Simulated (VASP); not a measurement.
Set up this calculation in VASP 6.6.1, as the native input.

```yaml
Task: single point
Functional: PBEsol
Potentials_or_basis: VASP PAW PBE potentials, release 64 (As)
Cutoff: 400 eV
k_mesh: 12 × 12 × 1
Occupations: gaussian, width 0.03 eV
Spin: no spin polarisation
Dipole_correction: yes
Further_INCAR_settings: ALGO = Normal; EDIFF = 1e-06; NBANDS = 12; NELMDL = -8
```

The structure of As lies in POSCAR:

```
As
1.0
    3.5595565903      0.0000000000      0.0000000000
   -1.7797782951      3.0826664334      0.0000000000
    0.0000000000      0.0000000000     17.3716714797
As
2
Direct
    0.3333333333      0.6666666667      0.4605198762
    0.6666666667      0.3333333333      0.5394801238
```

These files were run (other wordings do the same):

INCAR

```
  PREC = Accurate
  ENCUT = 400
  EDIFF = 1E-6
  ISMEAR = 0
  SIGMA = 0.03
  LREAL = False
  LASPH = True
  NELM = 120
  ALGO = Normal
  ISIF = 2
  LWAVE = False
  LCHARG = False
  LDIPOL = True
  IDIPOL = 3
  DIPOL = 0.5 0.5 0.500
  GGA = PS
  NBANDS = 12
  GGA_COMPAT = False
  NELMDL = -8
```

KPOINTS

```
regular mesh
0
Gamma
  12 12 1
```

Potentials or basis: VASP PAW PBE potentials, release 64 (As).

The run is started by

```bash
$ cat potpaw_PBE.64/As/POTCAR > POTCAR
$ mpirun -np 1 vasp_std > vasp.out
```

Results of the run:

```json
{
 "Largest force": "0.297 eV/Å",
 "Band gap on the k mesh": "1.59 eV (least direct gap 2.06 eV)"
}
```

Caveat: the PAW data sets were made with another functional, which shifts forces and pressure a little.

Wall time 47 s on 1 thread of Intel Xeon 8481C, on a shared host, peak memory 0.24 GiB.
